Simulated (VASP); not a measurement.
## KY3F10: electric field gradients with r2SCAN

The system is KY3F10.

```
K Y F
1.0
     0.00000    5.76525    5.76525
     5.76525    0.00000    5.76525
     5.76525    5.76525    0.00000
K Y F
2 6 20
Direct
  0.75000 0.75000 0.75000
  0.25000 0.25000 0.25000
  0.75992 0.75992 0.24008
  0.24008 0.75992 0.24008
  0.75992 0.24008 0.24008
  0.24008 0.24008 0.75992
  0.75992 0.24008 0.75992
  0.24008 0.75992 0.75992
  0.88784 0.88784 0.33649
  0.88784 0.33649 0.88784
  0.33649 0.88784 0.88784
  0.88784 0.88784 0.88784
  0.11216 0.11216 0.66351
  0.11216 0.66351 0.11216
  0.66351 0.11216 0.11216
  0.11216 0.11216 0.11216
  0.50000 0.50000 0.83182
  0.16818 0.50000 0.83182
  0.50000 0.16818 0.83182
  0.16818 0.83182 0.50000
  0.50000 0.83182 0.50000
  0.50000 0.83182 0.16818
  0.83182 0.16818 0.50000
  0.83182 0.50000 0.16818
  0.83182 0.50000 0.50000
  0.50000 0.50000 0.16818
  0.50000 0.16818 0.50000
  0.16818 0.50000 0.50000
```

- Program: VASP 6.6.1
- Task: electric field gradients
- Functional: r2SCAN
- Potentials or basis: VASP PAW PBE potentials, release 64 (K_sv, Y_sv, F)
- Cutoff: 520 eV
- k mesh: 4 × 4 × 4
- Occupations: fermi-dirac, width 0.02 eV
- Spin: no spin polarisation
- Dipole correction: no
- Further INCAR settings: LREAL = Auto; ALGO = Normal; EDIFF = 1e-08; NBANDS = 132

```
Pressure                                : 0.1 GPa
Largest force                           : 0.012 eV/Å
Band gap on the k mesh                  : 7.62 eV
Largest electric field gradient by atom : K -0.0; Y +39.6; F -19.2, +47.3 (each value once) V/Å²
```

Forces in eV/Å, atoms in the order of the input:
```
K    0.000  0.000  0.000
K    0.000  0.000  0.000
Y    0.000  0.000  0.008
Y    0.000 -0.008  0.000
Y   -0.008  0.000  0.000
Y    0.000  0.000 -0.008
Y    0.000  0.008  0.000
Y    0.008  0.000  0.000
F   -0.001 -0.001  0.001
F   -0.001  0.001 -0.001
F    0.001 -0.001 -0.001
F    0.001  0.001  0.001
F    0.001  0.001 -0.001
F    0.001 -0.001  0.001
F   -0.001  0.001  0.001
F   -0.001 -0.001 -0.001
F    0.008  0.008  0.000
F    0.008  0.000 -0.008
F    0.000  0.008 -0.008
F    0.008 -0.008  0.000
F    0.008  0.000  0.008
F    0.000 -0.008  0.008
F   -0.008  0.008  0.000
F   -0.008  0.000  0.008
F    0.000  0.008  0.008
F   -0.008 -0.008  0.000
F   -0.008  0.000 -0.008
F    0.000 -0.008 -0.008
```

Levels at points of the mesh, in eV from the valence-band top:
```csv
k point,band 109,band 110,band 111,band 112,band 113,band 114,band 115,band 116
"(0.00, 0.00, 0.00)",-0.06,0.00,0.00,0.00,7.62,8.73,8.73,8.73
"(0.50, 0.00, 0.00)",-0.11,-0.11,-0.06,-0.02,8.02,8.47,8.82,8.82
"(0.50, 0.50, 0.00)",-0.09,-0.08,-0.08,-0.08,8.03,8.63,8.87,8.87
```

Electric field gradients, principal values (V/Å²):
```
atom    least   middle  greatest (by size)
 1 K    0.000    0.000              -0.001
 2 K    0.000    0.000              -0.001
 3 Y  -19.777  -19.777              39.554
 4 Y  -19.777  -19.777              39.554
 5 Y  -19.777  -19.777              39.554
 6 Y  -19.777  -19.777              39.554
 7 Y  -19.777  -19.777              39.554
 8 Y  -19.777  -19.777              39.554
 9 F    9.588    9.591             -19.179
10 F    9.588    9.591             -19.179
11 F    9.588    9.591             -19.179
12 F    9.590    9.590             -19.180
13 F    9.588    9.591             -19.179
14 F    9.588    9.591             -19.179
15 F    9.588    9.591             -19.179
16 F    9.590    9.590             -19.180
17 F  -15.622  -31.677              47.299
18 F  -15.624  -31.671              47.294
19 F  -15.624  -31.671              47.294
20 F  -15.624  -31.671              47.294
21 F  -15.622  -31.677              47.299
22 F  -15.624  -31.671              47.294
23 F  -15.624  -31.671              47.294
24 F  -15.624  -31.671              47.294
25 F  -15.622  -31.677              47.299
26 F  -15.622  -31.677              47.299
27 F  -15.622  -31.677              47.299
28 F  -15.622  -31.677              47.299
```

Wall time 9.5 min on 1 × NVIDIA H100 80GB with 1 thread of AMD EPYC 7R13 Processor (Zen 3) (shared host), peak memory 1.8 GiB.

Caveat: without QUAD_EFG the Cq values of the log hold for a quadrupole moment of 1 mb, not for the nuclei; the PAW data sets were made with another functional, which shifts forces and pressure a little. A k mesh can miss the band edges.
